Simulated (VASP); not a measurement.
# GaP in VASP: further runs

GaP is run at these levels: PBE+D3(BJ); tasks: single point.

Everything below comes from runs of VASP 6.6.1. Logs are shortened: lines on timing, memory, paths and dates and some standing lists are left out, and cuts for length are marked.

### 1 The cell of the first run

The cell holds a slab with vacuum, 2 atoms: a = 3.880 Å, b = 3.880 Å, c = 17.458 Å, α = 90.00°, β = 90.00°, γ = 120.00°.

### 2 Single point, PBE+D3(BJ)

The input, INCAR:

```
PREC = Accurate
ENCUT = 400
EDIFF = 1E-6
ISMEAR = 0
SIGMA = 0.05
LREAL = F
LASPH = T
NELM = 120
ALGO = Normal
ISIF = 2
LWAVE = F
LCHARG = T
LDIPOL = T
IDIPOL = 3
DIPOL = 0.5 0.5 0.500
GGA = PE
IVDW = 12
LELF = T
LVHAR = T
LVACPOTAV = T
NBANDS = 16
GGA_COMPAT = F
NELMDL = -8
```

The input, KPOINTS:

```
regular mesh
0
Gamma
  12 12 1
```

The input, POSCAR:

```
GaP
1.0
    3.8804650704     -0.0000000029      0.0000000000
   -1.9402325327      3.3605813309      0.0000000000
    0.0000000000      0.0000000000     17.4579998306
Ga P
1 1
Direct
    0.3333333333      0.6666666667      0.5115238171
    0.6666666667      0.3333333333      0.4884761829
```

Potentials or basis: VASP PAW PBE potentials, release 64 (Ga_d, P).

Started as:

```bash
$ cat potpaw_PBE.64/Ga_d/POTCAR potpaw_PBE.64/P/POTCAR > POTCAR
$ mpirun -np 1 vasp_std > vasp.out
```

OUTCAR:

```text
PREC = Accurate
   ENCUT = 400
   EDIFF = 1E-6
   ISMEAR = 0
   LREAL = F
   LASPH = T
   NELM = 120
   ISIF = 2
   GGA = PE
   IVDW = 12
   NELMDL = -8
 IVDW          = 12

 ion  position               nearest neighbor table
   1  0.333  0.667  0.512-   2 2.28   2 2.28   2 2.28
   2  0.667  0.333  0.488-   1 2.28   1 2.28   1 2.28

  LATTYP: Found a hexagonal cell.
 ALAT       =     3.8804650704
 C/A-ratio  =     4.4989452331

  Lattice vectors:

 A1 = (   3.8804650704,  -0.0000000029,   0.0000000000)
 A2 = (  -1.9402325327,   3.3605813309,   0.0000000000)
 A3 = (   0.0000000000,   0.0000000000,  17.4579998306)

Analysis of symmetry for initial positions (statically):
=====================================================================
 Subroutine PRICEL returns:
 Original cell was already a primitive cell.

 Routine SETGRP: Setting up the symmetry group for a
 hexagonal supercell.

 Subroutine GETGRP returns: Found  6 space group operations
 (whereof  6 operations were pure point group operations)
 out of a pool of 24 trial point group operations.

The static configuration has the point symmetry C_3v.

Analysis of symmetry for dynamics (positions and initial velocities):
=====================================================================
 Subroutine PRICEL returns:
 Original cell was already a primitive cell.

 Routine SETGRP: Setting up the symmetry group for a
 hexagonal supercell.

 Subroutine GETGRP returns: Found  6 space group operations
 (whereof  6 operations were pure point group operations)
 out of a pool of 24 trial point group operations.

The dynamic configuration has the point symmetry C_3v.

 Subroutine INISYM returns: Found  6 space group operations
 (whereof  6 operations are pure point group operations),
 and found     1 'primitive' translations

----------------------------------------------------------------------------------------

                                     Primitive cell

  volume of cell :     227.6631

  direct lattice vectors                    reciprocal lattice vectors
     3.880465070 -0.000000003  0.000000000     0.257701070  0.148783782  0.000000000
    -1.940232533  3.360581331  0.000000000     0.000000000  0.297567564  0.000000000
     0.000000000  0.000000000 17.457999831     0.000000000  0.000000000  0.057280330

  length of vectors
     3.880465070  3.880465070 17.457999831     0.297567564  0.297567564  0.057280330

  position of ions in fractional coordinates (direct lattice)
     0.333333333  0.666666667  0.511523817
     0.666666667  0.333333333  0.488476183

  ion indices of the primitive-cell ions
   primitive index   ion index
                 1           1
                 2           2

----------------------------------------------------------------------------------------

 KPOINTS: regular mesh

Automatic generation of k-mesh.
 Grid dimensions read from file:
 generate k-points for:   12   12    1

 Generating k-lattice:

  Cartesian coordinates                     Fractional coordinates (reciprocal lattice)
     0.021475089  0.012398648  0.000000000     0.083333333  0.000000000  0.000000000
     0.000000000  0.024797297  0.000000000     0.000000000  0.083333333  0.000000000
     0.000000000  0.000000000  0.057280330     0.000000000  0.000000000  1.000000000

  Length of vectors
     0.024797297  0.024797297  0.057280330

  Shift w.r.t. Gamma in fractional coordinates (k-lattice)
     0.000000000  0.000000000  0.000000000

 Subroutine IBZKPT returns following result:
 ===========================================

 Found     19 irreducible k-points:

 Following reciprocal coordinates:
            Coordinates               Weight
  0.000000  0.000000  0.000000      1.000000
  0.083333 -0.000000  0.000000      6.000000
  0.166667  0.000000  0.000000      6.000000
  0.250000  0.000000  0.000000      6.000000
  0.333333  0.000000  0.000000      6.000000
  0.416667  0.000000  0.000000      6.000000
[... 11 lines left out ...]
  0.333333  0.250000  0.000000     12.000000
  0.333333  0.333333  0.000000      2.000000
   k-points           NKPTS =     19   k-points in BZ     NKDIM =     19   number of bands    NBANDS=     16
   number of dos      NEDOS =    301   number of ions     NIONS =      2
   total plane-waves  NPLWV =  94080
   dimension x,y,z NGX =    28 NGY =   28 NGZ =  120
   dimension x,y,z NGXF=    56 NGYF=   56 NGZF=  240
   ions per type =               1   1
   NGX,Y,Z   is equivalent  to a cutoff of  12.00, 12.00, 11.43 a.u.
   NGXF,Y,Z  is equivalent  to a cutoff of  23.99, 23.99, 22.85 a.u.
 SYSTEM =  unknown system
   PREC   = accura    normal or accurate (medium, high low for compatibility)
   ISTART =      0    job   : 0-new  1-cont  2-samecut
   ICHARG =      2    charge: 1-file 2-atom 10-const
   ISPIN  =      1    spin polarized calculation?
   LNONCOLLINEAR =      F non collinear calculations
   LSORBIT =      F    spin-orbit coupling
   LASPH  =      T    aspherical Exc in radial PAW
   ENCUT  =  400.0 eV  29.40 Ry    5.42 a.u.   6.33  6.33 28.47*2*pi/ulx,y,z
   NELM   =    120;   NELMIN=  2; NELMDL= -8     # of ELM steps
   EDIFF  = 0.1E-05   stopping-criterion for ELM
   LREAL  =      F    real-space projection
   EDIFFG = 0.1E-04   stopping-criterion for IOM
   NSW    =      0    number of steps for IOM
   IBRION =     -1    ionic relax: 0-MD 1-quasi-New 2-CG
   NFREE  =      0    steps in history (QN), initial steepest desc. (CG)
   ISIF   =      2    stress and relaxation
   ISYM   =      2    0-nonsym 1-usesym 2-fastsym
   POTIM  = 0.5000    time-step for ionic-motion
   TEBEG  =    0.0;   TEEND  =   0.0 temperature during run
   PSTRESS=    0.0 pullay stress
   NELECT =      18.0000    total number of electrons
   NUPDOWN=      -1.0000    fix difference up-down
   EMIN   =  10.00;   EMAX   =-10.00  energy-range for DOS
   EFERMI =   0.00;   METHOD = LEGACY
   ISMEAR =     0;   SIGMA  =   0.05  broadening in eV -4-tet -1-fermi 0-gaus
   EFERMI_NEDOS =   21; number of points for ismear=-14 and -15
   IALGO  =     38    algorithm
   IMIX   =      4    mixing-type and parameters
     AMIX     =   0.40;   BMIX     =  1.00
     AMIX_MAG =   1.60;   BMIX_MAG =  1.00
  volume/ion in A,a.u.               =     113.83       768.17
  Fermi-wavevector in a.u.,A,eV,Ry     =   0.702643  1.327803  6.717296  0.493707
  Thomas-Fermi vector in A             =   1.787398
   LORBIT       =      0    0 simple, 1 ext, 2 COOP (PROOUT), +10 PAW based schemes
   GGA     = PE    functional components
   LHFCALC =     F    Hartree Fock is set to
   AEXX    =    0.0000 exact exchange contribution
   IVDW    =    12    specifies the selected vdW correction
   LEPSILON=     F    determine dielectric tensor
   LRPA    =     F    only Hartree local field effects (RPA)
 non-spin polarized calculation
 Gauss-broadening in eV      SIGMA  =   0.05
  energy-cutoff  :      400.00
  volume of cell :      227.66
 maximum number of plane-waves:      4165
 NGX is ok and might be reduce to    28
   NGX = 13   NGY = 13   NGZ = 57

 number of electron      17.9999994 magnetization

 dipolmoment           0.000000      0.000000     -0.058594 electrons x Angstroem

 Free energy of the ion-electron system (eV)
  ---------------------------------------------------
  ext. energy  EPLUGINS =         0.00000000
  ---------------------------------------------------
  free energy    TOTEN  =        -8.26055318 eV

  energy without entropy =       -8.26055318  energy(sigma->0) =       -8.26055318

 E-fermi :  -3.4112     XC(G=0):  -2.4955

 val. band max:       -3.6357138550   @ k =   0.3333   0.3333   0.0000
 cond. band min:      -1.8533025644   @ k =   0.0000   0.0000   0.0000
 fundamental gap:      1.7824112906
 Fermi energy:        -3.4112062010

 k-point     1 :       0.0000    0.0000    0.0000
  band No.  band energies     occupation
      1     -18.1504      2.00000
      2     -18.0173      2.00000
      3     -18.0173      2.00000
      4     -17.9564      2.00000
      5     -17.9564      2.00000
      6     -14.6484      2.00000
[... 8 lines left out ...]
     15       1.8066      0.00000
     16       2.9506      0.00000

 k-point     2 :       0.0833   -0.0000    0.0000
  band No.  band energies     occupation
      1     -18.1466      2.00000
      2     -18.0193      2.00000
      3     -18.0150      2.00000
      4     -17.9575      2.00000
      5     -17.9553      2.00000
      6     -14.5766      2.00000
[... 8 lines left out ...]
     15       1.8761      0.00000
     16       2.9081      0.00000

 k-point     3 :       0.1667    0.0000    0.0000
  band No.  band energies     occupation
      1     -18.1370      2.00000
      2     -18.0244      2.00000
      3     -18.0094      2.00000
      4     -17.9606      2.00000
      5     -17.9514      2.00000
      6     -14.3638      2.00000
[... 8 lines left out ...]
     15       2.3315      0.00000
     16       2.7619      0.00000

 k-point     4 :       0.2500    0.0000    0.0000
  band No.  band energies     occupation
      1     -18.1264      2.00000
      2     -18.0296      2.00000
      3     -18.0034      2.00000
      4     -17.9646      2.00000
      5     -17.9443      2.00000
      6     -14.0214      2.00000
[... 8 lines left out ...]
     15       3.0986      0.00000
     16       3.4056      0.00000
[... 229 lines left out ...]
 k-point    17 :       0.2500    0.2500    0.0000
  band No.  band energies     occupation
      1     -18.1002      2.00000
      2     -18.0406      2.00000
      3     -18.0000      2.00000
      4     -17.9680      2.00000
      5     -17.9337      2.00000
      6     -12.9982      2.00000
[... 8 lines left out ...]
     15       4.1222      0.00000
     16       4.4577      0.00000

 k-point    18 :       0.3333    0.2500    0.0000
  band No.  band energies     occupation
      1     -18.0937      2.00000
      2     -18.0427      2.00000
      3     -18.0006      2.00000
      4     -17.9678      2.00000
      5     -17.9334      2.00000
      6     -12.6958      2.00000
[... 8 lines left out ...]
     15       4.8788      0.00000
     16       5.0188      0.00000

 k-point    19 :       0.3333    0.3333    0.0000
  band No.  band energies     occupation
      1     -18.0881      2.00000
      2     -18.0455      2.00000
      3     -18.0012      2.00000
      4     -17.9670      2.00000
      5     -17.9348      2.00000
      6     -12.5756      2.00000
[... 8 lines left out ...]
     15       4.8504      0.00000
     16       4.9126      0.00000

------------------------ aborting loop because EDIFF is reached ----------------------------------------

 Edisp (eV)   -0.25891

 E8    (eV) :    -0.1170

  FORCE on cell =-STRESS in cart. coord.  units (eV):
  Direction    XX          YY          ZZ          XY          YZ          ZX
  --------------------------------------------------------------------------------------
  -------------------------------------------------------------------------------------
  Total      -0.08001    -0.08001    -0.05682     0.00000    -0.00000     0.00000
  in kB      -0.56309    -0.56309    -0.39988     0.00000    -0.00000     0.00000
  external pressure =       -0.51 kB  Pullay stress =        0.00 kB

 VOLUME and BASIS-vectors are now :
 -----------------------------------------------------------------------------
  energy-cutoff  :      400.00
  volume of cell :      227.66
      direct lattice vectors                 reciprocal lattice vectors
     3.880465070 -0.000000003  0.000000000     0.257701070  0.148783782  0.000000000
    -1.940232533  3.360581331  0.000000000     0.000000000  0.297567564  0.000000000
     0.000000000  0.000000000 17.457999831     0.000000000  0.000000000  0.057280330

 POSITION                                       TOTAL-FORCE (eV/Angst)
 -----------------------------------------------------------------------------------
      0.00000      2.24039      8.93018        -0.000000      0.000000     -0.004483
      1.94023      1.12019      8.52782         0.000000     -0.000000      0.004483
 -----------------------------------------------------------------------------------
    total drift:                               -0.000002      0.000001      0.000889

  FREE ENERGIE OF THE ION-ELECTRON SYSTEM (eV)
  ---------------------------------------------------
  free  energy   TOTEN  =        -8.5194611940 eV

  energy  without entropy=       -8.5194611940  energy(sigma->0) =       -8.51946119

 vacuum level on the upper side and lower side of the slab         1.301         2.113
```

Wall time 75 s (1 thread of Intel Xeon (Emerald Rapids), shared host); peak memory 0.31 GiB.

What came out:

- Free energy: -8.5195 eV
- Largest force: 0.004 eV/Å
- Band gap on the k mesh: 1.78 eV (least direct gap 2.18 eV)
- Dispersion energy per atom: -0.129 eV

Forces in eV/Å, atoms in the order of the input:
```
Ga   0.000  0.000 -0.004
P    0.000  0.000  0.004
```

### 3 Single point, PBE+D3(BJ)

This run uses another cell than the first one.

INCAR: that of step 2 with these lines changed.

```diff
@@ -11,3 +11,3 @@
 LWAVE = F
-LCHARG = T
+LCHARG = F
 LDIPOL = T
@@ -17,5 +17,2 @@
 IVDW = 12
-LELF = T
-LVHAR = T
-LVACPOTAV = T
 NBANDS = 16
```

The input, KPOINTS:

```
Automatic mesh
0
Gamma
  12 12 1
```

The input, POSCAR:

```
GaP
1.0
    3.8862588700      0.0000000000      0.0000000000
   -1.9431294300      3.3655989100      0.0000000000
    0.0000000000      0.0000000000     17.4579998306
Ga P
1 1
Direct
    0.3333333300      0.6666666700      0.5131171908
    0.6666666700      0.3333333300      0.4868828092
```

Potentials or basis: VASP PAW PBE potentials, release 64 (Ga_d, P).

Started as:

```bash
$ cat potpaw_PBE.64/Ga_d/POTCAR potpaw_PBE.64/P/POTCAR > POTCAR
$ mpirun -np 1 vasp_std > vasp.out
```

Wall time 2.1 min (1 thread of Intel Xeon 8481C, shared host); peak memory 0.31 GiB.

Results (log left out):

```
Free energy                : -8.5160 eV
Largest force              : 0.109 eV/Å
Band gap on the k mesh     : 1.83 eV (least direct gap 2.13 eV)
Dispersion energy per atom : -0.129 eV
```

Forces on the atoms (eV/Å):
```
Ga   0.000  0.000 -0.109
P    0.000  0.000  0.109
```

Levels at points of the mesh, in eV from the valence-band top:
```
           k point  band 6  band 7  band 8  band 9  band 10  band 11  band 12  band 13
(0.00, 0.00, 0.00)  -10.92   -2.32   -0.32   -0.32     1.83     3.68     4.97     4.97
(0.50, 0.00, 0.00)   -9.22   -6.05   -1.76   -0.44     2.03     2.77     6.70     7.44
```
